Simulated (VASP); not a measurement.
Set up this calculation in VASP 6.6.1, as the native input.

```
Task                   : relaxation of cell and atoms
Functional             : PBE
Potentials or basis    : VASP PAW PBE potentials, release 64 (Ni)
Cutoff                 : 600 eV
k mesh                 : 28 × 28 × 28
Occupations            : gaussian, width 0.1 eV
Spin                   : no spin polarisation
Dipole correction      : no
Further INCAR settings : ALGO = Normal; EDIFF = 1e-06; IBRION = 2; EDIFFG = -0.01; NSW = 100; ISIF = 3
```

The structure of Ni lies in POSCAR:

```
Ni
1.0
   -1.3966397294      1.3966397294      1.3966397294
    1.3966397294     -1.3966397294      1.3966397294
    1.3966397294      1.3966397294     -1.3966397294
Ni
1
Direct
    0.0000000000      0.0000000000      0.0000000000
```

This isn't the form of Ni at room conditions, which is fcc.

These files were run (other wordings do the same):

INCAR

```
PREC     = Accurate       # precision mode
ENCUT    = 600            # plane-wave cutoff, eV
EDIFF    = 1E-6           # SCF threshold, eV
ISMEAR   = 0              # smearing method
SIGMA    = 0.1            # smearing width, eV
LREAL    = False          # projectors in reciprocal space
LASPH    = True           # aspherical terms in the spheres
NELM     = 80             # most SCF steps
ALGO     = Normal         # electronic algorithm
ISIF     = 3              # what is computed and relaxed
LWAVE    = False          # write WAVECAR
LCHARG   = False          # write CHGCAR
GGA      = PE             # functional
IBRION   = 2              # ionic algorithm
NSW      = 100            # ionic steps
EDIFFG   = -0.01          # ionic threshold
```

KPOINTS

```
Automatic mesh
0
Gamma
  28 28 28
```

Potentials or basis: VASP PAW PBE potentials, release 64 (Ni).

Command:

```sh
$ cat potpaw_PBE.64/Ni/POTCAR > POTCAR
$ mpirun -np 1 vasp_std > vasp.out
```

It gave:

```json
{
 "Relaxed volume": "10.88 Å³/atom",
 "Relaxed cell": "a = 2.418 Å, b = 2.418 Å, c = 2.418 Å, α = 109.47°, β = 109.47°, γ = 109.47°",
 "Space group after relaxing (to 0.1 Å)": "Im-3m (No. 229)",
 "Energy gained by relaxing": "0.0 meV/atom",
 "Ionic steps": "3",
 "Pressure after relaxing": "0.0 GPa",
 "Band gap on the k mesh": "zero (bands 5 and 6 overlap by 1.02 eV)"
}
```

Caveat: the run has no spin polarisation.

It took 58 s on 1 thread of Intel(R) Xeon(R) 6975P-C (Granite Rapids), with other jobs on the host, peak memory 0.2 GiB.
